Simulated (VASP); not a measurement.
# PbSe (Fm-3m) in VASP: notebook

Runs on PbSe. Level: PBE. Tasks: single point.

Everything below comes from runs of VASP 6.6.1. Logs are shortened: lines on timing, memory, paths and dates and some standing lists are left out, and cuts for length are marked.

## (1) The cell of the first run

It takes space group Fm-3m (No. 225, cubic). Conventional cell: a = 6.218 Å, b = 6.218 Å, c = 6.218 Å, α = 90.00°, β = 90.00°, γ = 90.00°. Within 4.1 Å of Pb (site symmetry m-3m) lie 6 Se at 3.11 Å. Se (site symmetry m-3m) has 6 Pb at 3.11 Å within 4.1 Å.

## (2) Single point, PBE

The input, INCAR:

```
SYSTEM = PbSe
PREC = Accurate
ENCUT = 500
EDIFF = 1E-6
ISMEAR = 0
SIGMA = 0.1
LREAL = .False.
LASPH = .True.
NELM = 120
ALGO = Normal
ISIF = 2
LWAVE = .False.
LCHARG = .False.
GGA = PE
NBANDS = 28
GGA_COMPAT = .False.
```

The input, KPOINTS:

```
regular mesh
0
Gamma
  4 4 4
  0 0 0
```

The input, POSCAR:

```
PbSe
1.0
    4.3966433663      0.0000000000      0.0000000000
    0.0000000000      4.3966433663      0.0000000000
    0.0000000000      0.0000000000      6.2177927439
Pb Se
2 2
Direct
    0.0000000000      0.0000000000      0.0000000000
    0.5000000000      0.5000000000      0.5000000000
    0.5000000000      0.5000000000      0.0000000000
    0.0000000000      1.0000000000      0.5000000000
```

Potentials or basis: VASP PAW PBE potentials, release 64 (Pb_d, Se).

On the command line:

```
> cat potpaw_PBE.64/Pb_d/POTCAR potpaw_PBE.64/Se/POTCAR > POTCAR
> mpirun -np 1 vasp_std > vasp.out
```

OUTCAR:

```text
SYSTEM = PbSe
   PREC = Accurate
   ENCUT = 500
   EDIFF = 1E-6
   ISMEAR = 0
   LREAL = .False.
   LASPH = .True.
   NELM = 120
   ISIF = 2
   GGA = PE

 ion  position               nearest neighbor table
   1  0.000  0.000  0.000-   3 3.11   3 3.11   3 3.11   3 3.11   4 3.11   4 3.11
   2  0.500  0.500  0.500-   4 3.11   4 3.11   4 3.11   4 3.11   3 3.11   3 3.11
   3  0.500  0.500  0.000-   1 3.11   1 3.11   1 3.11   1 3.11   2 3.11   2 3.11
   4  0.000  0.000  0.500-   2 3.11   2 3.11   2 3.11   2 3.11   1 3.11   1 3.11

  LATTYP: Found a simple tetragonal cell.
 ALAT       =     4.3966433663
 C/A-ratio  =     1.4142135775

  Lattice vectors:

 A1 = (   4.3966433663,   0.0000000000,   0.0000000000)
 A2 = (   0.0000000000,   4.3966433663,   0.0000000000)
 A3 = (   0.0000000000,   0.0000000000,   6.2177927439)

Analysis of symmetry for initial positions (statically):
=====================================================================
 Subroutine PRICEL returns following result:

  LATTYP: Found a face centered cubic cell.
 ALAT       =     6.2177927107

  Lattice vectors:

 A1 = (  -2.1983216832,  -2.1983216832,  -3.1088963720)
 A2 = (   2.1983216832,  -2.1983216832,  -3.1088963719)
 A3 = (   0.0000000000,  -4.3966433663,  -0.0000000000)

   2 primitive cells build up your supercell.

 Routine SETGRP: Setting up the symmetry group for a
 simple tetragonal supercell.

 Subroutine GETGRP returns: Found 16 space group operations
 (whereof 16 operations were pure point group operations)
 out of a pool of 16 trial point group operations.

The static configuration has the point symmetry D_4h.

Analysis of symmetry for dynamics (positions and initial velocities):
=====================================================================
 Subroutine PRICEL returns following result:

  LATTYP: Found a face centered cubic cell.
 ALAT       =     6.2177927107

  Lattice vectors:

 A1 = (  -2.1983216832,  -2.1983216832,  -3.1088963720)
 A2 = (   2.1983216832,  -2.1983216832,  -3.1088963719)
 A3 = (   0.0000000000,  -4.3966433663,  -0.0000000000)

   2 primitive cells build up your supercell.

 Routine SETGRP: Setting up the symmetry group for a
 simple tetragonal supercell.

 Subroutine GETGRP returns: Found 16 space group operations
 (whereof 16 operations were pure point group operations)
 out of a pool of 16 trial point group operations.

The dynamic configuration has the point symmetry D_4h.

 Subroutine INISYM returns: Found 16 space group operations
 (whereof 16 operations are pure point group operations),
 and found     2 'primitive' translations

----------------------------------------------------------------------------------------

                                     Primitive cell

  volume of cell :      60.0964

  direct lattice vectors                    reciprocal lattice vectors
    -2.198321683 -2.198321683 -3.108896372    -0.227446239  0.000000000 -0.160828777
     2.198321683 -2.198321683 -3.108896372     0.227446239  0.000000000 -0.160828777
     0.000000000 -4.396643366 -0.000000000    -0.000000000 -0.227446239  0.160828777

  length of vectors
     4.396643390  4.396643390  4.396643366     0.278563614  0.278563614  0.278563614

  position of ions in fractional coordinates (direct lattice)
     0.000000000  0.000000000  0.000000000
     0.500000000  0.500000000  0.500000000

  ion indices of the primitive-cell ions
   primitive index   ion index
                 1           1
                 2           4

----------------------------------------------------------------------------------------

 KPOINTS: regular mesh

Automatic generation of k-mesh.
 Grid dimensions read from file:
 generate k-points for:    4    4    4

 Generating k-lattice:

  Cartesian coordinates                     Fractional coordinates (reciprocal lattice)
     0.056861560  0.000000000  0.000000000     0.250000000  0.000000000  0.000000000
     0.000000000  0.056861560  0.000000000     0.000000000  0.250000000  0.000000000
     0.000000000  0.000000000  0.040207194     0.000000000  0.000000000  0.250000000

  Length of vectors
     0.056861560  0.056861560  0.040207194

  Shift w.r.t. Gamma in fractional coordinates (k-lattice)
     0.000000000  0.000000000  0.000000000

 Subroutine IBZKPT returns following result:
 ===========================================

 Found     18 irreducible k-points:

 Following reciprocal coordinates:
            Coordinates               Weight
  0.000000  0.000000  0.000000      1.000000
  0.250000  0.000000  0.000000      4.000000
  0.500000  0.000000  0.000000      2.000000
  0.250000  0.250000  0.000000      4.000000
  0.500000  0.250000  0.000000      4.000000
  0.500000  0.500000  0.000000      1.000000
[... 10 lines left out ...]
  0.500000  0.250000  0.500000      4.000000
  0.500000  0.500000  0.500000      1.000000
   k-points           NKPTS =     18   k-points in BZ     NKDIM =     18   number of bands    NBANDS=     28
   number of dos      NEDOS =    301   number of ions     NIONS =      4
   total plane-waves  NPLWV =  49152
   dimension x,y,z NGX =    32 NGY =   32 NGZ =   48
   dimension x,y,z NGXF=    64 NGYF=   64 NGZF=   96
   ions per type =               2   2
   NGX,Y,Z   is equivalent  to a cutoff of  12.10, 12.10, 12.83 a.u.
   NGXF,Y,Z  is equivalent  to a cutoff of  24.20, 24.20, 25.67 a.u.
 SYSTEM =  PbSe
   PREC   = accura    normal or accurate (medium, high low for compatibility)
   ISTART =      0    job   : 0-new  1-cont  2-samecut
   ICHARG =      2    charge: 1-file 2-atom 10-const
   ISPIN  =      1    spin polarized calculation?
   LNONCOLLINEAR =      F non collinear calculations
   LSORBIT =      F    spin-orbit coupling
   LASPH  =      T    aspherical Exc in radial PAW
   ENCUT  =  500.0 eV  36.75 Ry    6.06 a.u.   8.02  8.02 11.34*2*pi/ulx,y,z
   NELM   =    120;   NELMIN=  2; NELMDL= -5     # of ELM steps
   EDIFF  = 0.1E-05   stopping-criterion for ELM
   LREAL  =      F    real-space projection
   EDIFFG = 0.1E-04   stopping-criterion for IOM
   NSW    =      0    number of steps for IOM
   IBRION =     -1    ionic relax: 0-MD 1-quasi-New 2-CG
   NFREE  =      0    steps in history (QN), initial steepest desc. (CG)
   ISIF   =      2    stress and relaxation
   ISYM   =      2    0-nonsym 1-usesym 2-fastsym
   POTIM  = 0.5000    time-step for ionic-motion
   TEBEG  =    0.0;   TEEND  =   0.0 temperature during run
   PSTRESS=    0.0 pullay stress
   NELECT =      40.0000    total number of electrons
   NUPDOWN=      -1.0000    fix difference up-down
   EMIN   =  10.00;   EMAX   =-10.00  energy-range for DOS
   EFERMI =   0.00;   METHOD = LEGACY
   ISMEAR =     0;   SIGMA  =   0.10  broadening in eV -4-tet -1-fermi 0-gaus
   EFERMI_NEDOS =   21; number of points for ismear=-14 and -15
   IALGO  =     38    algorithm
   IMIX   =      4    mixing-type and parameters
     AMIX     =   0.40;   BMIX     =  1.00
     AMIX_MAG =   1.60;   BMIX_MAG =  1.00
  volume/ion in A,a.u.               =      30.05       202.78
  Fermi-wavevector in a.u.,A,eV,Ry     =   1.134493  2.143881 17.511718  1.287075
  Thomas-Fermi vector in A             =   2.271197
   LORBIT       =      0    0 simple, 1 ext, 2 COOP (PROOUT), +10 PAW based schemes
   GGA     = PE    functional components
   LHFCALC =     F    Hartree Fock is set to
   AEXX    =    0.0000 exact exchange contribution
   IVDW    =     0    specifies the selected vdW correction
   LEPSILON=     F    determine dielectric tensor
   LRPA    =     F    only Hartree local field effects (RPA)
 non-spin polarized calculation
 Gauss-broadening in eV      SIGMA  =   0.10
  energy-cutoff  :      500.00
  volume of cell :      120.19
 maximum number of plane-waves:      3080
   NGX = 17   NGY = 17   NGZ = 23

 number of electron      39.9999984 magnetization

 Free energy of the ion-electron system (eV)
  ---------------------------------------------------
  ext. energy  EPLUGINS =         0.00000000
  ---------------------------------------------------
  free energy    TOTEN  =       -16.37105556 eV

  energy without entropy =      -16.37099630  energy(sigma->0) =      -16.37102593

 E-fermi :   4.6855     XC(G=0):  -9.3162

 val. band max:        4.4668608569   @ k =   0.5000   0.0000   0.5000
 cond. band min:       4.9040884411   @ k =   0.5000   0.0000   0.5000
 fundamental gap:      0.4372275841
 Fermi energy:         4.6854746480

 k-point     1 :       0.0000    0.0000    0.0000
  band No.  band energies     occupation
      1     -12.3595      2.00000
      2     -12.2810      2.00000
      3     -12.2671      2.00000
      4     -12.2671      2.00000
      5     -12.2664      2.00000
      6     -12.2612      2.00000
[... 20 lines left out ...]
     27      10.3490      0.00000
     28      11.1174      0.00000

 k-point     2 :       0.2500    0.0000    0.0000
  band No.  band energies     occupation
      1     -12.3339      2.00000
      2     -12.2683      2.00000
      3     -12.2677      2.00000
      4     -12.2677      2.00000
      5     -12.2663      2.00000
      6     -12.2613      2.00000
[... 20 lines left out ...]
     27      10.3705      0.00000
     28      11.0782      0.00000

 k-point     3 :       0.5000    0.0000    0.0000
  band No.  band energies     occupation
      1     -12.2913      2.00000
      2     -12.2913      2.00000
      3     -12.2716      2.00000
      4     -12.2716      2.00000
      5     -12.2579      2.00000
      6     -12.2579      2.00000
[... 20 lines left out ...]
     27      12.4516      0.00000
     28      12.4524      0.00000

 k-point     4 :       0.2500    0.2500    0.0000
  band No.  band energies     occupation
      1     -12.3311      2.00000
      2     -12.2976      2.00000
      3     -12.2744      2.00000
      4     -12.2604      2.00000
      5     -12.2566      2.00000
      6     -12.2559      2.00000
[... 20 lines left out ...]
     27       9.4147      0.00000
     28      12.1447      0.00000

 k-point     5 :       0.5000    0.2500    0.0000
  band No.  band energies     occupation
      1     -12.3278      2.00000
      2     -12.3278      2.00000
      3     -12.2728      2.00000
      4     -12.2728      2.00000
      5     -12.2561      2.00000
      6     -12.2561      2.00000
[... 20 lines left out ...]
     27      10.3658      0.00000
     28      10.3658      0.00000

 k-point     6 :       0.5000    0.5000    0.0000
  band No.  band energies     occupation
      1     -12.3590      2.00000
      2     -12.3590      2.00000
      3     -12.2817      2.00000
      4     -12.2817      2.00000
      5     -12.2452      2.00000
      6     -12.2452      2.00000
[... 277 lines left out ...]
      5     -12.2637      2.00000
      6     -12.2637      2.00000
[... 20 lines left out ...]
     27      12.9903      0.00000
     28      12.9903      0.00000

 k-point    16 :       0.2500    0.2500    0.5000
  band No.  band energies     occupation
      1     -12.2910      2.00000
      2     -12.2910      2.00000
      3     -12.2721      2.00000
      4     -12.2721      2.00000
      5     -12.2576      2.00000
      6     -12.2576      2.00000
[... 20 lines left out ...]
     27      12.4513      0.00000
     28      12.4520      0.00000

 k-point    17 :       0.5000    0.2500    0.5000
  band No.  band energies     occupation
      1     -12.3044      2.00000
      2     -12.3044      2.00000
      3     -12.2712      2.00000
      4     -12.2712      2.00000
      5     -12.2573      2.00000
      6     -12.2573      2.00000
[... 20 lines left out ...]
     27      12.1349      0.00000
     28      12.1349      0.00000

 k-point    18 :       0.5000    0.5000    0.5000
  band No.  band energies     occupation
      1     -12.3306      2.00000
      2     -12.3306      2.00000
      3     -12.2609      2.00000
      4     -12.2609      2.00000
      5     -12.2566      2.00000
      6     -12.2566      2.00000
[... 20 lines left out ...]
     27      12.1445      0.00000
     28      12.1445      0.00000

------------------------ aborting loop because EDIFF is reached ----------------------------------------

  FORCE on cell =-STRESS in cart. coord.  units (eV):
  Direction    XX          YY          ZZ          XY          YZ          ZX
  --------------------------------------------------------------------------------------
  -------------------------------------------------------------------------------------
  Total        0.0332790      0.0332790      0.0093252      0.0000000      0.0000000     -0.0000000
  in kB        0.4436105      0.4436105      0.1243057      0.0000000      0.0000000     -0.0000000
  external PRESSURE =       0.3371756 kB  Pullay stress =       0.0000000 kB

 VOLUME and BASIS-vectors are now :
 -----------------------------------------------------------------------------
  energy-cutoff  :      500.00
  volume of cell :      120.19
      direct lattice vectors                 reciprocal lattice vectors
     4.396643366  0.000000000  0.000000000     0.227446239  0.000000000  0.000000000
     0.000000000  4.396643366  0.000000000     0.000000000  0.227446239  0.000000000
     0.000000000  0.000000000  6.217792744     0.000000000  0.000000000  0.160828777

 POSITION                                       TOTAL-FORCE (eV/Angst)
 -----------------------------------------------------------------------------------
      0.00000      0.00000      0.00000         0.000000     -0.000000     -0.000000
      2.19832      2.19832      3.10890        -0.000000      0.000000      0.000000
      2.19832      2.19832      0.00000         0.000000      0.000000     -0.000000
      0.00000      0.00000      3.10890         0.000000     -0.000000     -0.000000
 -----------------------------------------------------------------------------------
    total drift:                                0.000000      0.000000     -0.000000

  FREE ENERGIE OF THE ION-ELECTRON SYSTEM (eV)
  ---------------------------------------------------
  free  energy   TOTEN  =       -16.3710555554 eV

  energy  without entropy=      -16.3709962963  energy(sigma->0) =      -16.37102593
```

Run time: 45 s. Hardware: 1 thread of Intel Xeon (Emerald Rapids), shared host; peak memory 0.23 GiB.

What came out:

```
Free energy            : -16.3711 eV
Pressure               : 0.0 GPa
Band gap on the k mesh : 0.44 eV
```

Caveat: spin-orbit coupling is left out, which moves the levels of the heavy elements.

## (3) Single point, PBE

The input, INCAR:

```
PREC     = Accurate       # precision mode
ENCUT    = 500            # plane-wave cutoff, eV
EDIFF    = 1E-6           # SCF threshold, eV
ISMEAR   = 0              # smearing method
SIGMA    = 0.02           # smearing width, eV
LREAL    = False          # projectors in reciprocal space
LASPH    = True           # aspherical terms in the spheres
NELM     = 120            # most SCF steps
ALGO     = Normal         # electronic algorithm
ISIF     = 2              # what is computed and relaxed
LWAVE    = False          # write WAVECAR
LCHARG   = False          # write CHGCAR
GGA      = PE             # functional
NBANDS   = 28             # bands
GGA_COMPAT= False
```

The input, KPOINTS:

```
regular mesh
0
Gamma
  8 8 6
```

POSCAR is that of step 2.

Potentials or basis: VASP PAW PBE potentials, release 64 (Pb_d, Se).

On the command line:

```
> cat potpaw_PBE.64/Pb_d/POTCAR potpaw_PBE.64/Se/POTCAR > POTCAR
> mpirun -np 1 vasp_std > vasp.out
```

Run time: 2.7 min. Hardware: 1 thread of Intel Xeon (Emerald Rapids), shared host; peak memory 0.32 GiB.

The run converged. Its results:

```yaml
Free_energy: -16.3966 eV
Pressure: 0.0 GPa
Band_gap_on_the_k_mesh: 0.44 eV
```

Levels at points of the mesh, in eV from the valence-band top:
| k point | band 17 | band 18 | band 19 | band 20 | band 21 | band 22 | band 23 | band 24 |
| --- | --- | --- | --- | --- | --- | --- | --- | --- |
| (0.00, 0.00, 0.00) | -2.91 | -1.64 | -1.64 | -1.64 | 3.92 | 4.64 | 4.64 | 4.64 |
| (0.50, 0.00, 0.00) | -1.39 | -1.39 | -0.67 | -0.67 | 1.45 | 1.45 | 2.26 | 2.26 |
| (0.50, 0.50, 0.00) | -2.91 | -2.91 | -2.91 | -2.91 | 3.92 | 3.92 | 5.47 | 5.47 |
| (0.00, 0.00, 0.50) | -2.32 | -2.32 | -1.45 | -1.45 | 2.41 | 2.41 | 4.70 | 4.70 |
| (0.50, 0.00, 0.50) | -1.26 | -1.26 | 0.00 | 0.00 | 0.44 | 0.44 | 1.83 | 1.83 |
| (0.50, 0.50, 0.50) | -3.85 | -3.85 | -0.67 | -0.67 | 1.96 | 1.96 | 4.95 | 4.95 |

Caveat: spin-orbit coupling is left out, which moves the levels of the heavy elements. A k mesh can miss the band edges.

## (4) Single point, PBE

The input, INCAR:

```
SYSTEM = PbSe
ALGO = Normal ; EDIFF = 1E-6
ENCUT = 500 ; GGA = PE
GGA_COMPAT = .FALSE. ; ISIF = 2
ISMEAR = 0 ; LASPH = .TRUE.
LCHARG = .FALSE. ; LREAL = .FALSE.
LWAVE = .FALSE. ; NBANDS = 28
NELM = 120 ; PREC = Accurate
SIGMA = 0.02
```

The input, KPOINTS:

```
k-points
0
G
  8 8 6
  0 0 0
```

POSCAR is that of step 3.

On the command line:

```
> cat potpaw_PBE.64/Pb_d/POTCAR potpaw_PBE.64/Se/POTCAR > POTCAR
> mpirun -np 1 vasp_std > vasp.out
```

Wall time 2.4 min (1 thread of Intel Xeon (Emerald Rapids), shared host); peak memory 0.32 GiB.

It converged, with:

- Free energy: -16.3966 eV
- Pressure: 0.0 GPa
- Band gap on the k mesh: 0.44 eV

Levels at points of the mesh, in eV from the valence-band top:
| k point | band 18 | band 19 | band 20 | band 21 | band 22 | band 23 |
| --- | --- | --- | --- | --- | --- | --- |
| (0.00, 0.00, 0.00) | -1.64 | -1.64 | -1.64 | 3.92 | 4.64 | 4.64 |
| (0.50, 0.00, 0.00) | -1.39 | -0.67 | -0.67 | 1.45 | 1.45 | 2.26 |
| (0.50, 0.50, 0.00) | -2.91 | -2.91 | -2.91 | 3.92 | 3.92 | 5.47 |
| (0.00, 0.00, 0.50) | -2.32 | -1.45 | -1.45 | 2.41 | 2.41 | 4.70 |
| (0.50, 0.00, 0.50) | -1.26 | 0.00 | 0.00 | 0.44 | 0.44 | 1.83 |
| (0.50, 0.50, 0.50) | -3.85 | -0.67 | -0.67 | 1.96 | 1.96 | 4.95 |

Caveat: spin-orbit coupling is left out, which moves the levels of the heavy elements.
